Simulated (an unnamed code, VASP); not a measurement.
# One calculation of Ba, two programs

```
CELL_PARAMETERS angstrom
0.00000 3.06619 3.06619
3.06619 0.00000 3.06619
3.06619 3.06619 0.00000
ATOMIC_POSITIONS crystal
Ba 0.00000 0.00000 0.00000
```

Alike in both runs: task single point; functional PBE; k mesh 12 × 12 × 12; occupations gaussian, width 0.1 eV; no spin polarisation.

|  | VASP | unnamed code |
| --- | --- | --- |
| version | VASP 6.6.1 | unnamed code |
| potentials or method | VASP PAW PBE potentials, release 64 (Ba_sv) | scalar-relativistic, plane waves, PAW |
| plane-wave cutoff (eV) | 500 | 420 |
| valence electrons in the cell | 10 | 10 |

The unnamed code gave:

```
gap on the k mesh at the Fermi level (eV) : none
pressure (GPa)                            : 1.0
```

Task: What did VASP give for the same quantities?

Result: gap on the k mesh at the Fermi level (eV): none; pressure (GPa): 1.1.

A gap of «none» marks a metal or a gap that the smearing closes.

Neither program's run includes spin-orbit coupling.

Time and hardware:

- unnamed code: 6.7 s of wall time on 1 thread (processor not recorded), started by `dft run input.yaml --threads 1 --pin off --max-ram 1331MiB --backend cpu --events-out ev --progress --plain --runs-dir out`.

Each run was timed once on a host shared with other jobs, which can slow it. A time includes anything else that the run computed. The unnamed code was a development build. These times show the scale of the cost.
